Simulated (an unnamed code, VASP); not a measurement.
## Two plane-wave programs on PbO

The input INCAR:

```
SYSTEM = PbO
PREC = Accurate
ENCUT = 1340
EDIFF = 1E-7
ISMEAR = 0
SIGMA = 0.1
LREAL = .False.
LASPH = .True.
NELM = 120
ALGO = Normal
ISIF = 3
LWAVE = .False.
LCHARG = .False.
GGA = PS
IBRION = 2
NSW = 80
EDIFFG = -0.05
GGA_COMPAT = .False.
NELMIN = 4
```

File KPOINTS:

```
regular mesh
0
Gamma
  6 6 4
  0 0 0
```

Contents of POSCAR:

```
PbO
1.0
    3.8886342860      0.0000000000      0.0000000000
    0.0000000000      3.8886342860      0.0000000000
    0.0000000000      0.0000000000      4.8575372666
Pb O
2 2
Direct
    0.0000000000      0.5000000000      0.2423994224
    0.5000000000      0.0000000000      0.7576005776
    0.5000000000      0.5000000000      0.0000000000
    0.0000000000      0.0000000000      0.0000000000
```

Input for the unnamed code:

```yaml
crystal:
  lattice:
    - [3.8886343042, 0.0, 0.0]
    - [0.0, 3.8886343042, 0.0]
    - [0.0, 0.0, 4.857537216]
  atoms:
    - { symbol: Pb, position: [0.0, 0.5, 0.2423994222] }
    - { symbol: Pb, position: [0.5, 0.0, 0.7576005778] }
    - { symbol: O, position: [0.5, 0.5, 0.0] }
    - { symbol: O, position: [0.0, 0.0, 0.0] }
basis:
  ecutwfc: 420
kpoints:
  mp_grid: { grid: [6, 6, 4] }
hamiltonian:
  xc: pbesol
scf:
  occupations: { method: gaussian, width: 0.1 }
output:
  forces: true
  stress: true
  eigenvalues: true
relax:
  adjacent_minimum: "off"
  f_tol: 0.05
  max_steps: 60
  cell: { stress_tol: 0.5 }
```

Alike in both runs: task relaxation of cell and atoms; functional PBEsol; k mesh 6 × 6 × 4; occupations gaussian, width 0.1 eV; no spin polarisation.

|  | VASP | unnamed code |
| --- | --- | --- |
| version | VASP 6.6.1 | unnamed code |
| potentials or method | VASP PAW PBE potentials, release 64 (Pb_d, O_h) | scalar-relativistic, plane waves, PAW |
| plane-wave cutoff (eV) | 1340 | 420 |
| valence electrons in the cell | 40 | 40 |

|  | VASP | unnamed code | unnamed code less VASP |
| --- | --- | --- | --- |
| gap on the k mesh at the Fermi level, each at its own relaxed structure (eV) | 1.14 | 1.17 | +0.033 |
| relaxed volume (Å³/atom) | 19.66 | 19.86 | +0.200 |
| relaxed length of the cell vector where the two differ most in proportion (Å) | 4.908 | 5.009 | +0.1004 |

VASP's potentials were made for PBE, not for PBEsol.

Neither program's run includes spin-orbit coupling.

How long it took:

- unnamed code: 14 s of wall time on 2 threads of an AMD EPYC 7R43 (Zen 3), started by `dft run input.yaml --threads 2 --pin off --max-ram 5120MiB --backend cpu --events-out ev --progress --plain --runs-dir out`.

Each time is that of a single run on a shared host, so it is rough. The unnamed code's time covers its whole relaxation, of 5 steps. The unnamed code was a development build.
